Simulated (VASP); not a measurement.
# Na7N3 (R-3m) in VASP: further runs

Na7N3 is run at these levels: PBE; tasks: single point.

Everything below comes from runs of VASP 6.6.1. Logs are shortened: lines on timing, memory, paths and dates and some standing lists are left out, and cuts for length are marked.

## 1. The cell of the first run

Symmetry: R-3m, No. 166, trigonal system. The conventional cell has a = 7.167 Å, b = 7.167 Å, c = 27.571 Å, α = 90.00°, β = 90.00°, γ = 120.00°. Within 3.1 Å of Na (site symmetry -3m) lie 2 N at 2.31 Å. Within 2.9 Å of Na (site symmetry m) lie 2 N at 2.21 to 2.56 Å. N (site symmetry 3m) has 4 Na at 2.21 to 2.31 Å within 2.9 Å. Within 3.4 Å of N (site symmetry -3m) lie 6 Na at 2.56 Å.

The cell was generated, and may not be a known phase.

## 2. Single point, PBE

File INCAR:

```
  PREC = Accurate
  ENCUT = 520
  EDIFF = 1E-6
  ISMEAR = 0
  SIGMA = 0.1
  LREAL = False
  LASPH = True
  NELM = 60
  ALGO = Normal
  ISIF = 2
  LWAVE = False
  LCHARG = False
  GGA = PE
  NBANDS = 43
```

File KPOINTS:

```
regular mesh
0
Gamma
  3 3 3
```

File POSCAR:

```
Na7N3
1.0
    3.5836446700      2.0690182200      9.1904908400
   -3.5836446700      2.0690182200      9.1904908400
    0.0000000000     -4.1380364400      9.1904908400
Na N
7 3
Direct
    0.5000000000      0.5000000000      0.5000000000
    0.2255782800      0.2255782800      0.6532197300
    0.6532197300      0.2255782800      0.2255782800
    0.2255782800      0.6532197300      0.2255782800
    0.7744217200      0.3467802700      0.7744217200
    0.3467802700      0.7744217200      0.7744217200
    0.7744217200      0.7744217200      0.3467802700
    0.4160641100      0.4160641100      0.4160641100
    0.5839358900      0.5839358900      0.5839358900
    0.0000000000      0.0000000000      0.0000000000
```

Potentials or basis: VASP PAW PBE potentials, release 64 (Na_pv, N).

On the command line:

```bash
cat potpaw_PBE.64/Na_pv/POTCAR potpaw_PBE.64/N/POTCAR > POTCAR
mpirun -np 1 vasp_std > vasp.out
```

OUTCAR:

```text
PREC = Accurate
   ENCUT = 520
   EDIFF = 1E-6
   ISMEAR = 0
   LREAL = False
   LASPH = True
   NELM = 60
   ISIF = 2
   GGA = PE

 ion  position               nearest neighbor table
   1  0.500  0.500  0.500-
   2  0.226  0.226  0.653-   8 2.21
   3  0.653  0.226  0.226-   8 2.21
   4  0.226  0.653  0.226-   8 2.21
   5  0.774  0.347  0.774-   9 2.21
   6  0.347  0.774  0.774-   9 2.21
   7  0.774  0.774  0.347-   9 2.21
   8  0.416  0.416  0.416-   3 2.21   4 2.21   2 2.21
   9  0.584  0.584  0.584-   5 2.21   6 2.21   7 2.21
  10  0.000  0.000  0.000-

  LATTYP: Found a trigonal (rhomboedric) cell.
 ALAT       =    10.0791104466
 COS(alpha) =     0.7471660023

  Lattice vectors:

 A1 = (   3.5836446700,   2.0690182200,   9.1904908400)
 A2 = (  -3.5836446700,   2.0690182200,   9.1904908400)
 A3 = (   0.0000000000,  -4.1380364400,   9.1904908400)

Analysis of symmetry for initial positions (statically):
=====================================================================
 Subroutine PRICEL returns:
 Original cell was already a primitive cell.

 Routine SETGRP: Setting up the symmetry group for a
 trigonal (rhombohedral) supercell.

 Subroutine GETGRP returns: Found 12 space group operations
 (whereof 12 operations were pure point group operations)
 out of a pool of 12 trial point group operations.

The static configuration has the point symmetry D_3d.

Analysis of symmetry for dynamics (positions and initial velocities):
=====================================================================
 Subroutine PRICEL returns:
 Original cell was already a primitive cell.

 Routine SETGRP: Setting up the symmetry group for a
 trigonal (rhombohedral) supercell.

 Subroutine GETGRP returns: Found 12 space group operations
 (whereof 12 operations were pure point group operations)
 out of a pool of 12 trial point group operations.

The dynamic configuration has the point symmetry D_3d.

 Subroutine INISYM returns: Found 12 space group operations
 (whereof 12 operations are pure point group operations),
 and found     1 'primitive' translations

----------------------------------------------------------------------------------------

                                     Primitive cell

  volume of cell :     408.8643

  direct lattice vectors                    reciprocal lattice vectors
     3.583644670  2.069018220  9.190490840     0.139522761  0.080553504  0.036269372
    -3.583644670  2.069018220  9.190490840    -0.139522761  0.080553504  0.036269372
     0.000000000 -4.138036440  9.190490840     0.000000000 -0.161107007  0.036269372

  length of vectors
    10.079110447 10.079110447 10.079110450     0.165139139  0.165139139  0.165139139

  position of ions in fractional coordinates (direct lattice)
     0.500000000  0.500000000  0.500000000
     0.225578280  0.225578280  0.653219730
     0.653219730  0.225578280  0.225578280
     0.225578280  0.653219730  0.225578280
     0.774421720  0.346780270  0.774421720
     0.346780270  0.774421720  0.774421720
     0.774421720  0.774421720  0.346780270
     0.416064110  0.416064110  0.416064110
     0.583935890  0.583935890  0.583935890
     0.000000000  0.000000000  0.000000000

  ion indices of the primitive-cell ions
   primitive index   ion index
                 1           1
                 2           2
                 3           3
                 4           4
                 5           5
                 6           6
                 7           7
                 8           8
                 9           9
                10          10

----------------------------------------------------------------------------------------

 KPOINTS: regular mesh

Automatic generation of k-mesh.
 Grid dimensions read from file:
 generate k-points for:    3    3    3

 Generating k-lattice:

  Cartesian coordinates                     Fractional coordinates (reciprocal lattice)
     0.046507587  0.026851168  0.012089791     0.333333333 -0.000000000  0.000000000
    -0.046507587  0.026851168  0.012089791    -0.000000000  0.333333333  0.000000000
     0.000000000 -0.053702336  0.012089791     0.000000000  0.000000000  0.333333333

  Length of vectors
     0.055046380  0.055046380  0.055046380

  Shift w.r.t. Gamma in fractional coordinates (k-lattice)
     0.000000000  0.000000000  0.000000000

 Subroutine IBZKPT returns following result:
 ===========================================

 Found      6 irreducible k-points:

 Following reciprocal coordinates:
            Coordinates               Weight
  0.000000  0.000000  0.000000      1.000000
  0.333333  0.000000 -0.000000      6.000000
  0.333333  0.333333 -0.000000      6.000000
 -0.333333  0.333333  0.000000      6.000000
  0.333333  0.333333  0.333333      2.000000
 -0.333333  0.333333  0.333333      6.000000
   k-points           NKPTS =      6   k-points in BZ     NKDIM =      6   number of bands    NBANDS=     43
   number of dos      NEDOS =    301   number of ions     NIONS =     10
   total plane-waves  NPLWV = 512000
   dimension x,y,z NGX =    80 NGY =   80 NGZ =   80
   dimension x,y,z NGXF=   160 NGYF=  160 NGZF=  160
   ions per type =               7   3
   NGX,Y,Z   is equivalent  to a cutoff of  13.20, 13.20, 13.20 a.u.
   NGXF,Y,Z  is equivalent  to a cutoff of  26.39, 26.39, 26.39 a.u.
 SYSTEM =  unknown system
   PREC   = accura    normal or accurate (medium, high low for compatibility)
   ISTART =      0    job   : 0-new  1-cont  2-samecut
   ICHARG =      2    charge: 1-file 2-atom 10-const
   ISPIN  =      1    spin polarized calculation?
   LNONCOLLINEAR =      F non collinear calculations
   LSORBIT =      F    spin-orbit coupling
   LASPH  =      T    aspherical Exc in radial PAW
   ENCUT  =  520.0 eV  38.22 Ry    6.18 a.u.  18.74 18.74 18.74*2*pi/ulx,y,z
   NELM   =     60;   NELMIN=  2; NELMDL= -5     # of ELM steps
   EDIFF  = 0.1E-05   stopping-criterion for ELM
   LREAL  =      F    real-space projection
   EDIFFG = 0.1E-04   stopping-criterion for IOM
   NSW    =      0    number of steps for IOM
   IBRION =     -1    ionic relax: 0-MD 1-quasi-New 2-CG
   NFREE  =      0    steps in history (QN), initial steepest desc. (CG)
   ISIF   =      2    stress and relaxation
   ISYM   =      2    0-nonsym 1-usesym 2-fastsym
   POTIM  = 0.5000    time-step for ionic-motion
   TEBEG  =    0.0;   TEEND  =   0.0 temperature during run
   PSTRESS=    0.0 pullay stress
   NELECT =      64.0000    total number of electrons
   NUPDOWN=      -1.0000    fix difference up-down
   EMIN   =  10.00;   EMAX   =-10.00  energy-range for DOS
   EFERMI =   0.00;   METHOD = LEGACY
   ISMEAR =     0;   SIGMA  =   0.10  broadening in eV -4-tet -1-fermi 0-gaus
   EFERMI_NEDOS =   21; number of points for ismear=-14 and -15
   IALGO  =     38    algorithm
   IMIX   =      4    mixing-type and parameters
     AMIX     =   0.40;   BMIX     =  1.00
     AMIX_MAG =   1.60;   BMIX_MAG =  1.00
  volume/ion in A,a.u.               =      40.89       275.92
  Fermi-wavevector in a.u.,A,eV,Ry     =   0.882284  1.667275 10.591117  0.778425
  Thomas-Fermi vector in A             =   2.002895
   LORBIT       =      0    0 simple, 1 ext, 2 COOP (PROOUT), +10 PAW based schemes
   GGA     = PE    functional components
   LHFCALC =     F    Hartree Fock is set to
   AEXX    =    0.0000 exact exchange contribution
   IVDW    =     0    specifies the selected vdW correction
   LEPSILON=     F    determine dielectric tensor
   LRPA    =     F    only Hartree local field effects (RPA)
 non-spin polarized calculation
 Gauss-broadening in eV      SIGMA  =   0.10
  energy-cutoff  :      520.00
  volume of cell :      408.86
 maximum number of plane-waves:     11021
 NGX is ok and might be reduce to    80

 number of electron      64.0000000 magnetization

 Free energy of the ion-electron system (eV)
  ---------------------------------------------------
  ext. energy  EPLUGINS =         0.00000000
  ---------------------------------------------------
  free energy    TOTEN  =       -26.64004243 eV

  energy without entropy =      -26.51465214  energy(sigma->0) =      -26.57734729

 E-fermi :  -1.6961     XC(G=0):  -4.9328

 val. band max:       -1.6968979263   @ k =  -0.3333   0.3333   0.3333
 cond. band min:      -1.6917153140   @ k =   0.3333   0.3333  -0.0000
 fundamental gap:      0.0051826123
 Fermi energy:        -1.6961305893

 k-point     1 :       0.0000    0.0000    0.0000
  band No.  band energies     occupation
      1     -25.0977      2.00000
      2     -25.0977      2.00000
      3     -25.0656      2.00000
      4     -25.0656      2.00000
      5     -25.0646      2.00000
      6     -25.0548      2.00000
[... 35 lines left out ...]
     42       3.7800      0.00000
     43       3.7942      0.00000

 k-point     2 :       0.3333    0.0000   -0.0000
  band No.  band energies     occupation
      1     -25.0996      2.00000
      2     -25.0965      2.00000
      3     -25.0735      2.00000
      4     -25.0661      2.00000
      5     -25.0537      2.00000
      6     -25.0451      2.00000
[... 35 lines left out ...]
     42       3.5729      0.00000
     43       3.7752      0.00000

 k-point     3 :       0.3333    0.3333   -0.0000
  band No.  band energies     occupation
      1     -25.0996      2.00000
      2     -25.0965      2.00000
      3     -25.0735      2.00000
      4     -25.0661      2.00000
      5     -25.0537      2.00000
      6     -25.0451      2.00000
[... 35 lines left out ...]
     42       3.5391      0.00000
     43       3.9033      0.00000

 k-point     4 :      -0.3333    0.3333    0.0000
  band No.  band energies     occupation
      1     -25.1019      2.00000
      2     -25.0876      2.00000
      3     -25.0876      2.00000
      4     -25.0528      2.00000
      5     -25.0528      2.00000
      6     -25.0426      2.00000
[... 35 lines left out ...]
     42       3.4800      0.00000
     43       3.5540      0.00000

 k-point     5 :       0.3333    0.3333    0.3333
  band No.  band energies     occupation
      1     -25.0977      2.00000
      2     -25.0977      2.00000
      3     -25.0656      2.00000
      4     -25.0656      2.00000
      5     -25.0646      2.00000
      6     -25.0548      2.00000
[... 35 lines left out ...]
     42       4.0301      0.00000
     43       4.0843      0.00000

 k-point     6 :      -0.3333    0.3333    0.3333
  band No.  band energies     occupation
      1     -25.0996      2.00000
      2     -25.0965      2.00000
      3     -25.0735      2.00000
      4     -25.0661      2.00000
      5     -25.0537      2.00000
      6     -25.0451      2.00000
[... 35 lines left out ...]
     42       3.3321      0.00000
     43       3.4713      0.00000

------------------------ aborting loop because EDIFF is reached ----------------------------------------

  FORCE on cell =-STRESS in cart. coord.  units (eV):
  Direction    XX          YY          ZZ          XY          YZ          ZX
  --------------------------------------------------------------------------------------
  -------------------------------------------------------------------------------------
  Total        1.4244805      1.4244805     -0.2292078      0.0000000      0.0000000      0.0000000
  in kB        5.5819750      5.5819750     -0.8981746      0.0000000      0.0000000      0.0000000
  external PRESSURE =       3.4219251 kB  Pullay stress =       0.0000000 kB

 VOLUME and BASIS-vectors are now :
 -----------------------------------------------------------------------------
  energy-cutoff  :      520.00
  volume of cell :      408.86
      direct lattice vectors                 reciprocal lattice vectors
     3.583644670  2.069018220  9.190490840     0.139522761  0.080553504  0.036269372
    -3.583644670  2.069018220  9.190490840    -0.139522761  0.080553504  0.036269372
     0.000000000 -4.138036440  9.190490840     0.000000000 -0.161107007  0.036269372

 POSITION                                       TOTAL-FORCE (eV/Angst)
 -----------------------------------------------------------------------------------
      0.00000      0.00000     13.78574         0.000000      0.000000      0.000000
      0.00000     -1.76960     10.14976         0.000000     -1.057581      0.301394
      1.53252      0.88480     10.14976         0.915892      0.528791      0.301394
     -1.53252      0.88480     10.14976        -0.915892      0.528791      0.301394
      1.53252     -0.88480     17.42171         0.915892     -0.528791     -0.301394
     -1.53252     -0.88480     17.42171        -0.915892     -0.528791     -0.301394
      0.00000      1.76960     17.42171         0.000000      1.057581     -0.301394
      0.00000      0.00000     11.47150         0.000000      0.000000      0.017969
      0.00000      0.00000     16.09997         0.000000      0.000000     -0.017969
      0.00000      0.00000      0.00000         0.000000      0.000000      0.000000
 -----------------------------------------------------------------------------------
    total drift:                                0.000000      0.000000     -0.000000

  FREE ENERGIE OF THE ION-ELECTRON SYSTEM (eV)
  ---------------------------------------------------
  free  energy   TOTEN  =       -26.6400424338 eV

  energy  without entropy=      -26.5146521402  energy(sigma->0) =      -26.57734729
```

It took 7.9 min on 1 thread of Intel Xeon Platinum 8259CL at 2.50GHz (Skylake/Cascade Lake), shared host; peak memory 0.95 GiB.

What came out:

| Property | Result |
| --- | --- |
| Free energy | -26.6400 eV |
| Pressure | 0.3 GPa |
| Largest force | 1.100 eV/Å |
| Band gap on the k mesh | zero (bands 32 and 33 overlap by 0.03 eV) |

Forces in eV/Å, atoms in the order of the input:
```
Na   0.000  0.000  0.000
Na   0.000 -1.058  0.301
Na   0.916  0.529  0.301
Na  -0.916  0.529  0.301
Na   0.916 -0.529 -0.301
Na  -0.916 -0.529 -0.301
Na   0.000  1.058 -0.301
N    0.000  0.000  0.018
N    0.000  0.000 -0.018
N    0.000  0.000  0.000
```

Stress tensor (GPa, compression positive):
```
 0.56  0.00  0.00
 0.00  0.56  0.00
 0.00  0.00 -0.09
```

Levels at points of the mesh, in eV from the Fermi level:
```csv
k point,band 30,band 31,band 32,band 33,band 34,band 35
"(0.00, 0.00, 0.00)",-0.19,-0.14,-0.05,-0.05,0.36,2.72
```

Caveat: forces of over 1 eV/Å act on the atoms, so gaps and moduli don't describe the material at rest.

(Continued in part 2 of 2.)

The gap in the log of VASP goes by the Fermi energy; the results here count the filled bands.